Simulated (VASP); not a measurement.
# BeS (F-43m) in VASP: further runs, part 2 of 2

VASP 6.6.1. Earlier steps stand in the parts before.

## Step 3: Single point, PBE-based screened hybrid with 10 % exact exchange

File POSCAR:

```
BeS
1.0
    0.0000000000      2.4343062304      2.4343062304
    2.4343062304      0.0000000000      2.4343062304
    2.4343062304      2.4343062304      0.0000000000
Be S
1 1
Direct
    0.0000000000      0.0000000000      0.0000000000
    0.2500000000      0.2500000000      0.2500000000
```

File INCAR.step1:

```
PREC     = Accurate       # precision mode
ENCUT    = 520            # plane-wave cutoff, eV
EDIFF    = 1E-5           # SCF threshold, eV
ISMEAR   = 0              # smearing method
SIGMA    = 0.01           # smearing width, eV
LREAL    = F              # projectors in reciprocal space
LASPH    = T              # aspherical terms in the spheres
NELM     = 120            # most SCF steps
ALGO     = Normal         # electronic algorithm
ISIF     = 2              # what is computed and relaxed
LWAVE    = T              # write WAVECAR
LCHARG   = F              # write CHGCAR
GGA      = PE             # functional
NBANDS   = 11             # bands
GGA_COMPAT= F
```

File INCAR.step2:

```
PREC     = Accurate       # precision mode
ENCUT    = 520            # plane-wave cutoff, eV
EDIFF    = 1E-6           # SCF threshold, eV
ISMEAR   = 0              # smearing method
SIGMA    = 0.01           # smearing width, eV
LREAL    = F              # projectors in reciprocal space
LASPH    = T              # aspherical terms in the spheres
NELM     = 120            # most SCF steps
ALGO     = Normal         # electronic algorithm
ISIF     = 2              # what is computed and relaxed
LWAVE    = F              # write WAVECAR
LCHARG   = F              # write CHGCAR
GGA      = PE             # functional
LHFCALC  = T              # exact exchange
AEXX     = 0.1            # exact-exchange fraction
HFSCREEN = 0.5            # screening, 1/A
PRECFOCK = Normal       
ISTART   = 1            
NBANDS   = 11             # bands
GGA_COMPAT= F
```

File KPOINTS:

```
Automatic mesh
0
Gamma
  4 4 4
```

Potentials or basis: VASP PAW PBE potentials, release 64 (Be, S).

Launch:

```
$ cat potpaw_PBE.64/Be/POTCAR potpaw_PBE.64/S/POTCAR > POTCAR
$ cp INCAR.step1 INCAR
$ mpirun -np 1 vasp_std > vasp.out
$ cp INCAR.step2 INCAR
$ mpirun -np 1 vasp_std > vasp.out
```

OUTCAR:

```text
PREC = Accurate
   ENCUT = 520
   EDIFF = 1E-6
   ISMEAR = 0
   LREAL = F
   LASPH = T
   NELM = 120
   ISIF = 2
   GGA = PE
   LHFCALC = T
   AEXX = 0.1
   HFSCREEN = 0.5
   PRECFOCK = Normal
   ISTART = 1

 ion  position               nearest neighbor table
   1  0.000  0.000  0.000-   2 2.11   2 2.11   2 2.11   2 2.11
   2  0.250  0.250  0.250-   1 2.11   1 2.11   1 2.11   1 2.11

  LATTYP: Found a face centered cubic cell.
 ALAT       =     4.8686124608

  Lattice vectors:

 A1 = (   0.0000000000,   2.4343062304,   2.4343062304)
 A2 = (   2.4343062304,   0.0000000000,   2.4343062304)
 A3 = (   2.4343062304,   2.4343062304,   0.0000000000)

Analysis of symmetry for initial positions (statically):
=====================================================================
 Subroutine PRICEL returns:
 Original cell was already a primitive cell.

 Routine SETGRP: Setting up the symmetry group for a
 face centered cubic supercell.

 Subroutine GETGRP returns: Found 24 space group operations
 (whereof 24 operations were pure point group operations)
 out of a pool of 48 trial point group operations.

The static configuration has the point symmetry T_d .

Analysis of symmetry for dynamics (positions and initial velocities):
=====================================================================
 Subroutine PRICEL returns:
 Original cell was already a primitive cell.

 Routine SETGRP: Setting up the symmetry group for a
 face centered cubic supercell.

 Subroutine GETGRP returns: Found 24 space group operations
 (whereof 24 operations were pure point group operations)
 out of a pool of 48 trial point group operations.

The dynamic configuration has the point symmetry T_d .

 Subroutine INISYM returns: Found 24 space group operations
[... 110 lines left out ...]
   NKREDY  =     1    reduce k-point grid by
   NKREDZ  =     1    reduce k-point grid by
   AEXX    =    0.1000 exact exchange contribution
   HFSCREEN=    0.5000 screening length (either q_TF or 0.3 A-1)
   HFSCREENC=   0.5000 screening length for correlation (either q_TF or 0.3 A-1)
   ENCUTFOCK=  -1.0 apply spherical cutoff to Coloumb kernel
   IVDW    =     0    specifies the selected vdW correction
   LEPSILON=     F    determine dielectric tensor
   LRPA    =     F    only Hartree local field effects (RPA)
 non-spin polarized calculation
 Gauss-broadening in eV      SIGMA  =   0.01
  energy-cutoff  :      520.00
  volume of cell :       28.85
 maximum number of plane-waves:       784
 NGX is ok and might be reduce to    28

 number of electron       7.9999999 magnetization

 Free energy of the ion-electron system (eV)
  ---------------------------------------------------
  ext. energy  EPLUGINS =         0.00000000
  ---------------------------------------------------
  free energy    TOTEN  =       -10.26838473 eV

  energy without entropy =      -10.26838473  energy(sigma->0) =      -10.26838473

 E-fermi :   4.0412     XC(G=0):  -9.1846

 val. band max:        3.9391740231   @ k =   0.0000   0.0000   0.0000
 cond. band min:       7.2443625435   @ k =   0.5000   0.5000   0.0000
 fundamental gap:      3.3051885205
 Fermi energy:         4.0412195454

 k-point     1 :       0.0000    0.0000    0.0000
  band No.  band energies     occupation
      1     -10.0926      2.00000
      2       3.9392      2.00000
      3       3.9392      2.00000
      4       3.9392      2.00000
      5       9.8466      0.00000
      6       9.8466      0.00000
      7       9.8466      0.00000
      8       9.9728      0.00000
      9      17.0320      0.00000
     10      17.0320      0.00000
     11      19.0114      0.00000
[... 85 lines left out ...]
 k-point     8 :      -0.2500    0.5000    0.2500
  band No.  band energies     occupation
      1      -7.8612      2.00000
      2      -0.3840      2.00000
      3       0.0543      2.00000
      4       0.5893      2.00000
      5      10.6101      0.00000
      6      12.2850      0.00000
      7      12.6190      0.00000
      8      13.0277      0.00000
      9      18.6311      0.00000
     10      18.6314      0.00000
     11      21.3450      0.00000

------------------------ aborting loop because EDIFF is reached ----------------------------------------

  FORCE on cell =-STRESS in cart. coord.  units (eV):
  Direction    XX          YY          ZZ          XY          YZ          ZX
  --------------------------------------------------------------------------------------
  -------------------------------------------------------------------------------------
  Total        0.0938892      0.0938892      0.0938892     -0.0000000     -0.0000000     -0.0000000
  in kB        5.2139956      5.2139956      5.2139956     -0.0000000     -0.0000000     -0.0000000
  external PRESSURE =       5.2139956 kB  Pullay stress =       0.0000000 kB

 VOLUME and BASIS-vectors are now :
 -----------------------------------------------------------------------------
  energy-cutoff  :      520.00
  volume of cell :       28.85
      direct lattice vectors                 reciprocal lattice vectors
     0.000000000  2.434306230  2.434306230    -0.205397330  0.205397330  0.205397330
     2.434306230  0.000000000  2.434306230     0.205397330 -0.205397330  0.205397330
     2.434306230  2.434306230  0.000000000     0.205397330  0.205397330 -0.205397330

 POSITION                                       TOTAL-FORCE (eV/Angst)
 -----------------------------------------------------------------------------------
      0.00000      0.00000      0.00000        -0.000000     -0.000000     -0.000000
      1.21715      1.21715      1.21715         0.000000      0.000000      0.000000
 -----------------------------------------------------------------------------------
    total drift:                               -0.000001      0.000000      0.000000

  FREE ENERGIE OF THE ION-ELECTRON SYSTEM (eV)
  ---------------------------------------------------
  free  energy   TOTEN  =       -10.2683847308 eV

  energy  without entropy=      -10.2683847308  energy(sigma->0) =      -10.26838473
```

Wall time 1.9 min (1 thread of Intel Xeon 8259CL, shared host); peak memory 0.25 GiB.

Results:

```
Free energy            : -10.2684 eV
Pressure               : 0.5 GPa
Band gap on the k mesh : 3.31 eV (least direct gap 5.91 eV)
```

Caveat: the k points lie up to 0.56 Å⁻¹ apart; the PAW data sets were made with another functional, which shifts forces and pressure a little. A k mesh can miss the band edges.
